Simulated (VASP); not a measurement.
# SnO2 (Fm-3m) in VASP: a series of runs

Runs on SnO2. Level: PBEsol. Tasks: single point.

Program: VASP 6.6.1. These are calculated values, not measurements. Logs are shortened: lines on timing, memory, paths and dates and some standing lists are left out, and cuts for length are marked.

### 1 The cell of the first run

Symmetry: Fm-3m, No. 225, cubic system. Conventional cell: a = 5.016 Å, b = 5.016 Å, c = 5.016 Å, α = 90.00°, β = 90.00°, γ = 90.00°. Sn (site symmetry m-3m) has 8 O at 2.17 Å within 2.9 Å. O (site symmetry -43m) has 4 Sn at 2.17 Å and 6 O at 2.51 Å within 2.9 Å.

### 2 Single point, PBEsol (10.52 Å³/atom)

INCAR reads:

```
SYSTEM = SnO2
ALGO = Normal
EDIFF = 1E-6
ENCUT = 520
GGA = PS
ISIF = 2
ISMEAR = 0
LASPH = .TRUE.
LCHARG = .TRUE.
LELF = .TRUE.
LREAL = .FALSE.
LVHAR = .TRUE.
LWAVE = .FALSE.
NBANDS = 20
NELM = 100
PREC = Accurate
SIGMA = 0.05
```

KPOINTS reads:

```
k-points
0
G
  10 10 10
  0 0 0
```

POSCAR reads:

```
SnO2
1.0
    0.0000000000      2.5081889223      2.5081889223
    2.5081889223      0.0000000000      2.5081889223
    2.5081889223      2.5081889223      0.0000000000
Sn O
1 2
Direct
    0.0000000000      0.0000000000      0.0000000000
    0.2500000000      0.2500000000      0.2500000000
    0.7500000000      0.7500000000      0.7500000000
```

Potentials or basis: VASP PAW PBE potentials, release 64 (Sn_d, O).

The run is started by

```bash
$ cat potpaw_PBE.64/Sn_d/POTCAR potpaw_PBE.64/O/POTCAR > POTCAR
$ mpirun -np 1 vasp_std > vasp.out
```

OUTCAR:

```text
SYSTEM = SnO2
   EDIFF = 1E-6
   ENCUT = 520
   GGA = PS
   ISIF = 2
   ISMEAR = 0
   LASPH = .TRUE.
   LREAL = .FALSE.
   NELM = 100
   PREC = Accurate

 ion  position               nearest neighbor table
   1  0.000  0.000  0.000-   3 2.17   3 2.17   3 2.17   2 2.17   3 2.17   2 2.17   2 2.17   2 2.17

   2  0.250  0.250  0.250-   1 2.17   1 2.17   1 2.17   1 2.17
   3  0.750  0.750  0.750-   1 2.17   1 2.17   1 2.17   1 2.17

  LATTYP: Found a face centered cubic cell.
 ALAT       =     5.0163778446

  Lattice vectors:

 A1 = (   0.0000000000,   2.5081889223,   2.5081889223)
 A2 = (   2.5081889223,   0.0000000000,   2.5081889223)
 A3 = (   2.5081889223,   2.5081889223,   0.0000000000)

Analysis of symmetry for initial positions (statically):
=====================================================================
 Subroutine PRICEL returns:
 Original cell was already a primitive cell.

 Routine SETGRP: Setting up the symmetry group for a
 face centered cubic supercell.

 Subroutine GETGRP returns: Found 48 space group operations
 (whereof 48 operations were pure point group operations)
 out of a pool of 48 trial point group operations.

The static configuration has the point symmetry O_h .

Analysis of symmetry for dynamics (positions and initial velocities):
=====================================================================
 Subroutine PRICEL returns:
 Original cell was already a primitive cell.

 Routine SETGRP: Setting up the symmetry group for a
 face centered cubic supercell.

 Subroutine GETGRP returns: Found 48 space group operations
 (whereof 48 operations were pure point group operations)
 out of a pool of 48 trial point group operations.

The dynamic configuration has the point symmetry O_h .

 Subroutine INISYM returns: Found 48 space group operations
 (whereof 48 operations are pure point group operations),
 and found     1 'primitive' translations

----------------------------------------------------------------------------------------

                                     Primitive cell

  volume of cell :      31.5581

  direct lattice vectors                    reciprocal lattice vectors
     0.000000000  2.508188922  2.508188922    -0.199347025  0.199347025  0.199347025
     2.508188922  0.000000000  2.508188922     0.199347025 -0.199347025  0.199347025
     2.508188922  2.508188922  0.000000000     0.199347025  0.199347025 -0.199347025

  length of vectors
     3.547114791  3.547114791  3.547114791     0.345279176  0.345279176  0.345279176

  position of ions in fractional coordinates (direct lattice)
     0.000000000  0.000000000  0.000000000
     0.250000000  0.250000000  0.250000000
     0.750000000  0.750000000  0.750000000

  ion indices of the primitive-cell ions
   primitive index   ion index
                 1           1
                 2           2
                 3           3

----------------------------------------------------------------------------------------

 KPOINTS: k-points

Automatic generation of k-mesh.
 Grid dimensions read from file:
 generate k-points for:   10   10   10

 Generating k-lattice:

  Cartesian coordinates                     Fractional coordinates (reciprocal lattice)
    -0.019934703  0.019934703  0.019934703     0.100000000  0.000000000  0.000000000
     0.019934703 -0.019934703  0.019934703     0.000000000  0.100000000  0.000000000
     0.019934703  0.019934703 -0.019934703     0.000000000  0.000000000  0.100000000

  Length of vectors
     0.034527918  0.034527918  0.034527918

  Shift w.r.t. Gamma in fractional coordinates (k-lattice)
     0.000000000  0.000000000  0.000000000

 Subroutine IBZKPT returns following result:
 ===========================================

 Found     47 irreducible k-points:

 Following reciprocal coordinates:
            Coordinates               Weight
  0.000000  0.000000  0.000000      1.000000
  0.100000  0.000000  0.000000      8.000000
  0.200000  0.000000  0.000000      8.000000
  0.300000  0.000000  0.000000      8.000000
  0.400000  0.000000  0.000000      8.000000
  0.500000  0.000000  0.000000      4.000000
[... 16 lines left out ...]
  0.300000  0.300000  0.000000      6.000000
  0.400000  0.300000  0.000000     24.000000
 [... further k-points ...]
   k-points           NKPTS =     47   k-points in BZ     NKDIM =     47   number of bands    NBANDS=     20
   number of dos      NEDOS =    301   number of ions     NIONS =      3
   total plane-waves  NPLWV =  21952
   dimension x,y,z NGX =    28 NGY =   28 NGZ =   28
   dimension x,y,z NGXF=    56 NGYF=   56 NGZF=   56
   ions per type =               1   2
   NGX,Y,Z   is equivalent  to a cutoff of  13.12, 13.12, 13.12 a.u.
   NGXF,Y,Z  is equivalent  to a cutoff of  26.25, 26.25, 26.25 a.u.
 SYSTEM =  SnO2
   PREC   = accura    normal or accurate (medium, high low for compatibility)
   ISTART =      0    job   : 0-new  1-cont  2-samecut
   ICHARG =      2    charge: 1-file 2-atom 10-const
   ISPIN  =      1    spin polarized calculation?
   LNONCOLLINEAR =      F non collinear calculations
   LSORBIT =      F    spin-orbit coupling
   LASPH  =      T    aspherical Exc in radial PAW
   ENCUT  =  520.0 eV  38.22 Ry    6.18 a.u.   6.60  6.60  6.60*2*pi/ulx,y,z
   NELM   =    100;   NELMIN=  2; NELMDL= -5     # of ELM steps
   EDIFF  = 0.1E-05   stopping-criterion for ELM
   LREAL  =      F    real-space projection
   EDIFFG = 0.1E-04   stopping-criterion for IOM
   NSW    =      0    number of steps for IOM
   IBRION =     -1    ionic relax: 0-MD 1-quasi-New 2-CG
   NFREE  =      0    steps in history (QN), initial steepest desc. (CG)
   ISIF   =      2    stress and relaxation
   ISYM   =      2    0-nonsym 1-usesym 2-fastsym
   POTIM  = 0.5000    time-step for ionic-motion
   TEBEG  =    0.0;   TEEND  =   0.0 temperature during run
   PSTRESS=    0.0 pullay stress
   NELECT =      26.0000    total number of electrons
   NUPDOWN=      -1.0000    fix difference up-down
   EMIN   =  10.00;   EMAX   =-10.00  energy-range for DOS
   EFERMI =   0.00;   METHOD = LEGACY
   ISMEAR =     0;   SIGMA  =   0.05  broadening in eV -4-tet -1-fermi 0-gaus
   EFERMI_NEDOS =   21; number of points for ismear=-14 and -15
   IALGO  =     38    algorithm
   IMIX   =      4    mixing-type and parameters
     AMIX     =   0.40;   BMIX     =  1.00
     AMIX_MAG =   1.60;   BMIX_MAG =  1.00
  volume/ion in A,a.u.               =      10.52        70.99
  Fermi-wavevector in a.u.,A,eV,Ry     =   1.534720  2.900199 32.046676  2.355364
  Thomas-Fermi vector in A             =   2.641608
   LORBIT       =      0    0 simple, 1 ext, 2 COOP (PROOUT), +10 PAW based schemes
   GGA     = PS    functional components
   LHFCALC =     F    Hartree Fock is set to
   AEXX    =    0.0000 exact exchange contribution
   IVDW    =     0    specifies the selected vdW correction
   LEPSILON=     F    determine dielectric tensor
   LRPA    =     F    only Hartree local field effects (RPA)
 non-spin polarized calculation
 Gauss-broadening in eV      SIGMA  =   0.05
  energy-cutoff  :      520.00
  volume of cell :       31.56
 maximum number of plane-waves:       875
 NGX is ok and might be reduce to    28

 number of electron      26.0000004 magnetization

 Free energy of the ion-electron system (eV)
  ---------------------------------------------------
  ext. energy  EPLUGINS =         0.00000000
  ---------------------------------------------------
  free energy    TOTEN  =       -19.13102299 eV

  energy without entropy =      -19.13102299  energy(sigma->0) =      -19.13102299

 E-fermi :   8.6079     XC(G=0): -12.3681

 val. band max:        8.3460984843   @ k =  -0.3000   0.5000   0.2000
 cond. band min:       8.8563469900   @ k =   0.0000   0.0000   0.0000
 fundamental gap:      0.5102485057
 Fermi energy:         8.6079486815

 k-point     1 :       0.0000    0.0000    0.0000
  band No.  band energies     occupation
      1     -12.1084      2.00000
      2     -12.1084      2.00000
      3     -12.1084      2.00000
      4     -11.9160      2.00000
      5     -11.9160      2.00000
      6     -11.6551      2.00000
[... 12 lines left out ...]
     19      23.6437      0.00000
     20      23.6437      0.00000

 k-point     2 :       0.1000    0.0000    0.0000
  band No.  band energies     occupation
      1     -12.1625      2.00000
      2     -12.0986      2.00000
      3     -12.0986      2.00000
      4     -11.9166      2.00000
      5     -11.9166      2.00000
      6     -11.5395      2.00000
[... 12 lines left out ...]
     19      23.6844      0.00000
     20      23.6844      0.00000

 k-point     3 :       0.2000    0.0000    0.0000
  band No.  band energies     occupation
      1     -12.3210      2.00000
      2     -12.0763      2.00000
      3     -12.0763      2.00000
      4     -11.9145      2.00000
      5     -11.9145      2.00000
      6     -11.1688      2.00000
[... 12 lines left out ...]
     19      23.7897      0.00000
     20      24.0969      0.00000

 k-point     4 :       0.3000    0.0000    0.0000
  band No.  band energies     occupation
      1     -12.5125      2.00000
      2     -12.0575      2.00000
      3     -12.0575      2.00000
      4     -11.9026      2.00000
      5     -11.9026      2.00000
      6     -10.5714      2.00000
[... 12 lines left out ...]
     19      23.8845      0.00000
     20      24.8825      0.00000

 k-point     5 :       0.4000    0.0000    0.0000
  band No.  band energies     occupation
      1     -12.6585      2.00000
      2     -12.0505      2.00000
      3     -12.0505      2.00000
      4     -11.8845      2.00000
      5     -11.8845      2.00000
      6      -9.8421      2.00000
[... 12 lines left out ...]
     19      23.8487      0.00000
     20      24.4703      0.00000
[... 353 lines left out ...]
      6      -9.6489      2.00000
[... 12 lines left out ...]
     19      23.8481      0.00000
     20      27.4458      0.00000

 k-point    22 :      -0.2000    0.2000    0.0000
  band No.  band energies     occupation
      1     -12.4086      2.00000
      2     -12.2287      2.00000
      3     -12.0321      2.00000
      4     -11.9304      2.00000
      5     -11.9127      2.00000
      6     -10.3468      2.00000
[... 12 lines left out ...]
     19      23.7626      0.00000
     20      26.8558      0.00000

 k-point    23 :       0.3000    0.3000    0.0000
  band No.  band energies     occupation
      1     -12.5763      2.00000
      2     -11.9785      2.00000
      3     -11.9785      2.00000
      4     -11.9766      2.00000
      5     -11.8806      2.00000
      6     -10.5255      2.00000
[... 12 lines left out ...]
     19      24.6120      0.00000
     20      28.4624      0.00000

 k-point    24 :       0.4000    0.3000    0.0000
  band No.  band energies     occupation
      1     -12.6492      2.00000
      2     -12.0142      2.00000
      3     -11.9852      2.00000
      4     -11.9566      2.00000
      5     -11.8723      2.00000
      6     -10.0911      2.00000
[... 12 lines left out ...]
     19      24.9532      0.00000
     20      27.7276      0.00000

 [... further k-points ...]

------------------------ aborting loop because EDIFF is reached ----------------------------------------

  FORCE on cell =-STRESS in cart. coord.  units (eV):
  Direction    XX          YY          ZZ          XY          YZ          ZX
  --------------------------------------------------------------------------------------
  -------------------------------------------------------------------------------------
  Total        1.9750514      1.9750514      1.9750514      0.0000000      0.0000000      0.0000000
  in kB      100.2716734    100.2716734    100.2716734      0.0000000      0.0000000      0.0000000
  external PRESSURE =     100.2716734 kB  Pullay stress =       0.0000000 kB

 VOLUME and BASIS-vectors are now :
 -----------------------------------------------------------------------------
  energy-cutoff  :      520.00
  volume of cell :       31.56
      direct lattice vectors                 reciprocal lattice vectors
     0.000000000  2.508188922  2.508188922    -0.199347025  0.199347025  0.199347025
     2.508188922  0.000000000  2.508188922     0.199347025 -0.199347025  0.199347025
     2.508188922  2.508188922  0.000000000     0.199347025  0.199347025 -0.199347025

 POSITION                                       TOTAL-FORCE (eV/Angst)
 -----------------------------------------------------------------------------------
      0.00000      0.00000      0.00000        -0.000000     -0.000000     -0.000000
      1.25409      1.25409      1.25409        -0.000000     -0.000000     -0.000000
      3.76228      3.76228      3.76228         0.000000      0.000000      0.000000
 -----------------------------------------------------------------------------------
    total drift:                                0.000000     -0.000000      0.000000

  FREE ENERGIE OF THE ION-ELECTRON SYSTEM (eV)
  ---------------------------------------------------
  free  energy   TOTEN  =       -19.1310229871 eV

  energy  without entropy=      -19.1310229871  energy(sigma->0) =      -19.13102299
```

It took 29 s on 1 thread of Intel Xeon Platinum 8559C (Emerald Rapids), shared host; peak memory 0.17 GiB.

Results:

```
Free energy            : -19.1310 eV
Pressure               : 10.0 GPa
Band gap on the k mesh : 0.51 eV (least direct gap 1.99 eV)
```

Caveat: the cell stands under pressure; semilocal functionals underestimate gaps, and a narrow one can read as zero; the PAW data sets were made with another functional, which shifts forces and pressure a little; spin-orbit coupling is left out, which moves the levels of the heavy elements.

### 3 Single point, PBEsol (10.74 Å³/atom)

This run uses another cell than the first one, of 10.74 Å³/atom.

INCAR reads:

```
PREC     = Accurate       # precision mode
ENCUT    = 520            # plane-wave cutoff, eV
EDIFF    = 1E-7           # SCF threshold, eV
ISMEAR   = 0              # smearing method
SIGMA    = 0.05           # smearing width, eV
LREAL    = False          # projectors in reciprocal space
LASPH    = True           # aspherical terms in the spheres
NELM     = 100            # most SCF steps
ALGO     = Normal         # electronic algorithm
ISIF     = 2              # what is computed and relaxed
LWAVE    = False          # write WAVECAR
LCHARG   = False          # write CHGCAR
GGA      = PS             # functional
NBANDS   = 20             # bands
```

KPOINTS reads:

```
Automatic mesh
0
Gamma
  10 10 10
```

POSCAR reads:

```
SnO2
1.0
    0.0000000000      2.5254873235      2.5254873235
    2.5254873235      0.0000000000      2.5254873235
    2.5254873235      2.5254873235      0.0000000000
Sn O
1 2
Direct
    0.0000000000      0.0000000000      0.0000000000
    0.2500000000      0.2500000000      0.2500000000
    0.7500000000      0.7500000000      0.7500000000
```

Potentials or basis: VASP PAW PBE potentials, release 64 (Sn_d, O).

The run is started by

```bash
$ cat potpaw_PBE.64/Sn_d/POTCAR potpaw_PBE.64/O/POTCAR > POTCAR
$ mpirun -np 1 vasp_std > vasp.out
```

Wall time 24 s (1 thread of Intel Xeon Platinum 8559C (Emerald Rapids), shared host); peak memory 0.17 GiB.

It converged, with:

| Item | Value |
| --- | --- |
| Free energy | -19.1629 eV |
| Pressure | 5.0 GPa |
| Band gap on the k mesh | 0.30 eV (least direct gap 1.74 eV) |

Levels at points of the mesh, in eV from the valence-band top:
```tsv
k point	band 9	band 10	band 11	band 12	band 13	band 14	band 15	band 16	band 17	band 18
(0.00, 0.00, 0.00)	-2.98	-2.98	-1.44	-1.44	-1.44	0.30	6.99	6.99	6.99	13.27
(0.50, 0.00, 0.00)	-4.02	-3.52	-3.52	-2.18	-2.18	4.96	7.93	10.41	10.41	15.29
(0.50, 0.50, 0.00)	-5.70	-5.70	-0.20	-0.20	-0.13	3.21	7.22	9.78	12.31	12.31
```

Caveat: the cell stands under pressure; semilocal functionals underestimate gaps, and a narrow one can read as zero; the PAW data sets were made with another functional, which shifts forces and pressure a little; spin-orbit coupling is left out, which moves the levels of the heavy elements. A k mesh can miss the band edges.

(Continued in part 2 of 2.)
